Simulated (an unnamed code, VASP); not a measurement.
**One calculation of Ti, two programs**

```xyz
6
Lattice="-2.0559 -2.0559 0.0000 2.0559 -2.0559 0.0000 -0.8223 -0.8223 12.6852" Properties=species:S:1:pos:R:3 pbc="T T T"
Ti    0.0000    0.0000   11.3070
Ti    0.0000   -2.0559    1.0277
Ti    0.0000    0.0000    3.0836
Ti    0.0000   -2.0559    5.1394
Ti    0.0000    0.0000    7.1953
Ti    0.0000   -2.0559    9.2512
```

Alike in both runs: task single point; functional PBE; k mesh 15 × 15 × 4; occupations gaussian, width 0.15 eV; no spin polarisation.

```csv
,VASP,unnamed code
version,VASP 6.6.1,unnamed code
potentials or method,"VASP PAW PBE potentials, release 64 (Ti_sv)","scalar-relativistic, plane waves, PAW"
plane-wave cutoff (eV),520,520
valence electrons in the cell,72,72
```

```csv
,VASP,unnamed code,unnamed code less VASP
gap on the k mesh at the Fermi level (eV),none,none,-
pressure (GPa),-1.9,-1.7,+0.24
"traceless stress, the component that is largest in VASP (GPa)",2.19,2.21,+0.018
rms of the force components (eV/Å),0.164,0.163,-0.0007
```

Atom by atom the forces differ by 0.002 eV/Å (rms over components). A gap of «none» marks a metal or a gap that the smearing closes.

Cost of the runs:

|  | VASP | unnamed code |
| --- | --- | --- |
| wall time | not given | 38 s |
| run on | 1 core | 2 threads |
| processor | Intel Xeon Platinum 8559C (Emerald Rapids) | Intel Xeon Platinum 8488C (Sapphire Rapids) |
| launch command | `mpirun -np 1 vasp_std > vasp.out` | `dft run input.yaml --threads 2 --pin off --max-ram 4096MiB --backend cpu --events-out ev --progress --plain --runs-dir out` |

Each run was timed once on a shared host, so it is rough. A run may also have computed things that aren't shown. The unnamed code was a development build. These times show the scale of the cost.
